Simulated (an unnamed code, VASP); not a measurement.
# One calculation of Mn, two programs

File INCAR:

```
ALGO = Normal
EDIFF = 1E-6
ENCUT = 500
GGA = RP
GGA_COMPAT = F
ISIF = 2
ISMEAR = -1
ISPIN = 2
LASPH = T
LCHARG = T
LELF = T
LMAXMIX = 4
LORBIT = 11
LREAL = F
LVHAR = T
LWAVE = F
MAGMOM = 0.397 -0.116 -0.116
NBANDS = 30
NELM = 200
PREC = Accurate
SIGMA = 0.05
```

The input KPOINTS:

```
k-points
0
Gamma
  10 10 14
```

POSCAR

```
Mn
1.0
    3.8762174520      0.0000000000      0.0000000000
   -1.9381087260      3.3569027840      0.0000000000
    0.0000000000      0.0000000000      2.4358316228
Mn
3
Direct
    0.0000000000      1.0000000000      0.0000000000
    0.3333333333      0.6666666667      0.5000000000
    0.6666666667      0.3333333333      0.5000000000
```

Input for the unnamed code:

```yaml
crystal:
  lattice:
    - [3.876217452, 0.0, 0.0]
    - [-1.938108726, 3.356902784, 0.0]
    - [0.0, 0.0, 2.4358316228]
  atoms:
    - { symbol: Mn, position: [0.0, 1.0, 0.0], spin: 0.397 }
    - { symbol: Mn, position: [0.3333333333, 0.6666666667, 0.5], spin: -0.116 }
    - { symbol: Mn, position: [0.6666666667, 0.3333333333, 0.5], spin: -0.116 }
hamiltonian:
  xc: rpbe
  pseudopotentials:
    kind: paw
    paw:
      Mn: "pseudopotentials/Mn.paw"
basis:
  ecutwfc: 420
  fft_grid_basis: typed
kpoints:
  mp_grid: { grid: [10, 10, 14], shift: [0, 0, 0] }
magnetization:
  spin_polarized: true
scf:
  occupations: { method: fermi_dirac, width: 0.05 }
  lower_state_search: "off"
output:
  stress: true
```

Alike in both runs: task single point; functional RPBE; k mesh 10 × 10 × 14; occupations fermi-dirac, width 0.05 eV; collinear spin.

|  | VASP | unnamed code |
| --- | --- | --- |
| version | VASP 6.6.1 | unnamed code |
| potentials or method | VASP PAW PBE potentials, release 64 (Mn_pv) | plane waves (420 eV) with PAW, scalar-relativistic |
| plane-wave cutoff (eV) | 500 | 420 |
| valence electrons in the cell | 39 | 45 |

```csv
,VASP,unnamed code,unnamed code less VASP
pressure (GPa),11.4,11.5,+0.05
"traceless stress, the component that is largest in VASP (GPa)",-0.58,-0.43,+0.153
net moment per atom (μB),0.00,0.00,0.000
```

VASP's potentials were made for PBE, not for RPBE. VASP's potentials hold 39 valence electrons a cell and the unnamed code's 45, so a difference there can come from the potentials and not from the codes. The unnamed code's warnings: seeded moment not kept.

Run times:

- unnamed code: 17 s of wall time on 2 threads of an Intel Xeon Platinum 8559C (Emerald Rapids), started by `dft run input.yaml --threads 2 --pin off --max-ram 5120MiB --backend cpu --events-out ev --progress --plain --runs-dir out`.

Each time is that of a single run on a host shared with other jobs, which can slow it. A time includes anything else that the run computed. The unnamed code was a development build. These times show the scale of the cost.
